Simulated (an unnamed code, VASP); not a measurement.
**One calculation of In5GaP6, two programs**

```xyz
12
Lattice="3.8521 0.0000 0.0000 -1.9260 3.3360 0.0000 0.0000 0.0000 19.1946" Properties=species:S:1:pos:R:3 pbc="T T T"
In    1.9260    1.1120   12.6611
In    0.0000    2.2240    6.5335
In    1.9260    1.1120    3.2649
In    0.0000    0.0000    0.0000
In    0.0000    2.2240   15.9297
Ga    0.0000    0.0000    9.5973
P     0.0000    2.2240   10.9937
P     1.9260    1.1120    8.2009
P     0.0000    0.0000    4.8961
P     0.0000    2.2240    1.6325
P     1.9260    1.1120   17.5621
P     0.0000    0.0000   14.2985
```

Alike in both runs: task relaxation of cell and atoms; functional PBE; k mesh 12 × 12 × 2; occupations gaussian, width 0.1 eV; no spin polarisation.

```csv
,VASP,unnamed code
version,VASP 6.6.1,unnamed code
potentials or method,"VASP PAW PBE potentials, release 64 (In_d, Ga_d, P)","scalar-relativistic, plane waves, PAW"
plane-wave cutoff (eV),500,420
valence electrons in the cell,108,108
```

The unnamed code gave:

- gap on the k mesh at the Fermi level, each at its own relaxed structure (eV): none
- relaxed volume (Å³/atom): 20.55
- relaxed length of the cell vector where the two differ most in proportion (Å): 18.920

Q: Estimate VASP's values.

A: gap on the k mesh at the Fermi level, each at its own relaxed structure (eV): none; relaxed volume (Å³/atom): 20.55; relaxed length of the cell vector where the two differ most in proportion (Å): 18.912.

A gap of «none» marks a metal or a gap that the smearing closes.

How long it took:

- unnamed code: 117 s of wall time on 1 thread of an Intel Xeon 6975P-C (Granite Rapids), started by `dft run input.yaml --threads 1 --pin off --max-ram 2560MiB --backend cpu --events-out ev --progress --plain --runs-dir out`.

Each run was timed once on a shared host, so it is rough. The unnamed code's time covers its whole relaxation, of 5 steps. The unnamed code was a development build.
